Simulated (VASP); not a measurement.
Runs of VASP 6.6.1 on PbO (CsCl type). The structure is that of space group Pm-3m (No. 221), or close to it. The cells are those of the table. 

| spin | cell | smearing | gap on the mesh (eV) | pressure (GPa) |
| --- | --- | --- | --- | --- |
| off | a = 3.215 Å, 2 atoms | fermi-dirac 0.05 eV | 0.54 | -0.2 |
| off | a = 2.854 Å, 2 atoms | methfessel-paxton 0.05 eV | 0.06 | (c) |
| off | a = 2.552 Å, 2 atoms | fermi-dirac 0.05 eV | none | 329.1 |
| off | a = 2.711 Å, 2 atoms | tetrahedron | none | 158.6 |
| collinear, zero start | a = 2.711 Å, 2 atoms | fermi-dirac 0.05 eV | none | 158.4 |
| off | a = 2.854 Å, 2 atoms | fermi-dirac 0.05 eV | (b) | (a) |

Alike in all rows: task single point; level PBE; potentials or basis VASP PAW PBE potentials, release 64 (Pb_d, O); k mesh 13 × 13 × 13; cutoff (eV) 600.

Q: Fill in the values left out.

A: (a) 76.8; (b) 0.07; (c) 76.9.

Caveats: spin-orbit coupling is left out, which moves the levels of the heavy elements; the cell stands under pressure (at least some runs); an odd mesh through Γ misses points on the zone boundary, where band edges can lie (at least some runs); semilocal functionals underestimate gaps, and a narrow one can read as zero (at least some runs); tetrahedron occupations give inexact forces and stress in metals (at least some runs).

A k mesh can miss the band edges, and the runs leave out spin-orbit coupling on Pb.

A gap of «none» marks levels without a gap at the run's occupations.

Cost: 6 timed runs behind this (PBE single point; inputs of 2 atoms) took 12 to 47 s of wall time each (median 26 s), on one MPI rank of Intel Xeon (Emerald Rapids) or Intel Xeon 8481C. Launch command: `mpirun -np 1 vasp_std > vasp.out`. The hosts were shared with other jobs, which can slow a run.
